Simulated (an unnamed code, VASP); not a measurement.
## C in VASP and in the unnamed code

INCAR

```
SYSTEM = C
ALGO = Normal
EDIFF = 1E-6
ENCUT = 600
GGA = PS
GGA_COMPAT = .False.
ISIF = 2
ISMEAR = 1
LASPH = .True.
LCHARG = .False.
LREAL = .False.
LWAVE = .False.
NBANDS = 16
NELM = 120
PREC = Accurate
SIGMA = 0.1
```

The input KPOINTS:

```
k-points
0
Gamma
  11 11 4
  0 0 0
```

POSCAR

```
C
1.0
    2.4534223193      0.0000000000      0.0000000000
   -1.2267111596      2.1247233258      0.0000000000
    0.0000000000      0.0000000000      6.7444281571
C
4
Direct
    0.0000000000      0.0000000000      0.0000000000
    0.0000000000      0.0000000000      0.5000000000
    0.3333333333      0.6666666667      0.0050000000
    0.6666666667      0.3333333333      0.5050000000
```

Input for the unnamed code:

```yaml
crystal:
  lattice:
    - [2.4534223192967937, 0.0, 0.0]
    - [-1.2267111596483968, 2.124723325814326, 0.0]
    - [0.0, 0.0, 6.744428157095235]
  atoms:
    - { symbol: C, position: [0.0, 0.0, 0.0] }
    - { symbol: C, position: [0.0, 0.0, 0.5] }
    - { symbol: C, position: [0.3333333333333333, 0.6666666666666666, 0.005] }
    - { symbol: C, position: [0.6666666666666666, 0.3333333333333333, 0.505] }
basis:
  ecutwfc: 462.593566181796
kpoints:
  mp_grid:
    grid: [11, 11, 4]
hamiltonian:
  xc: pbesol
  pseudopotentials:
    kind: paw
scf:
  occupations:
    method: methfessel_paxton
    width: 0.1
output:
  stress: true
```

Alike in both runs: task single point; functional PBEsol; k mesh 11 × 11 × 4; occupations methfessel-paxton of order 1, width 0.1 eV; no spin polarisation.

|  | VASP | unnamed code |
| --- | --- | --- |
| version | VASP 6.6.1 | unnamed code |
| potentials or method | VASP PAW PBE potentials, release 64 (C), cutoff 600 eV | plane waves, PAW |
| valence electrons in the cell | 16 | 16 |

|  | VASP | unnamed code | unnamed code less VASP |
| --- | --- | --- | --- |
| pressure (GPa) | 2.4 | 2.1 | -0.25 |
| traceless stress, the component that is largest in VASP (GPa) | -1.70 | -1.13 | +0.576 |

VASP's potentials were made for PBE, not for PBEsol. With one functional, cell and mesh, what is left measures potentials, basis and numerics. The unnamed code's warnings: structure snapped to symmetry.
